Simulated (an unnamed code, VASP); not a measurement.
**Two plane-wave programs on BaTe**

```xyz
4
Lattice="2.5635 -6.4714 0.0000 2.5635 6.4714 0.0000 0.0000 0.0000 4.8542" Properties=species:S:1:pos:R:3 pbc="T T T"
Ba    2.5635   -4.6853    1.2135
Ba    2.5635    4.6853    3.6406
Te    2.5635   -1.0743    1.2135
Te    2.5635    1.0743    3.6406
```

Change from the starting cell: species swapped into the YGa type (Cmcm, No. 63).

Alike in both runs: task relaxation of cell and atoms; functional PBE; k mesh 4 × 4 × 4; occupations gaussian, width 0.2 eV; no spin polarisation.

```csv
,VASP,unnamed code
version,VASP 6.6.1,unnamed code
potentials or method,"VASP PAW PBE potentials, release 64 (Ba_sv, Te)","scalar-relativistic, plane waves, PAW"
plane-wave cutoff (eV),600,420
valence electrons in the cell,32,52
```

The unnamed code gave:

```
gap on the k mesh at the Fermi level, each at its own relaxed structure (eV)  : 1.40
relaxed volume (Å³/atom)                                                      : 41.62
relaxed length of the cell vector where the two differ most in proportion (Å) : 5.364
```

Q: Estimate VASP's values.

A: gap on the k mesh at the Fermi level, each at its own relaxed structure (eV): 1.31; relaxed volume (Å³/atom): 41.96; relaxed length of the cell vector where the two differ most in proportion (Å): 5.445.

VASP's potentials hold 32 valence electrons a cell and the unnamed code's 52, so a difference there can come from the potentials and not from the codes.

Neither program's run includes spin-orbit coupling.

Cost of the runs:

|  | VASP | unnamed code |
| --- | --- | --- |
| wall time | not given | 58 s |
| run on | 1 core | 1 thread |
| processor | Intel Xeon 6975P-C (Granite Rapids) | Intel Xeon Platinum 8259CL (Skylake/Cascade Lake) |
| launch command | `mpirun -np 1 vasp_std > vasp.out` | `dft run input.yaml --threads 1 --pin off --max-ram 2560MiB --backend cpu --events-out ev --progress --plain --runs-dir out` |

Each run was timed once on a host shared with other jobs, which can slow it. The unnamed code's time covers its whole relaxation, of 7 steps. The unnamed code was a development build.
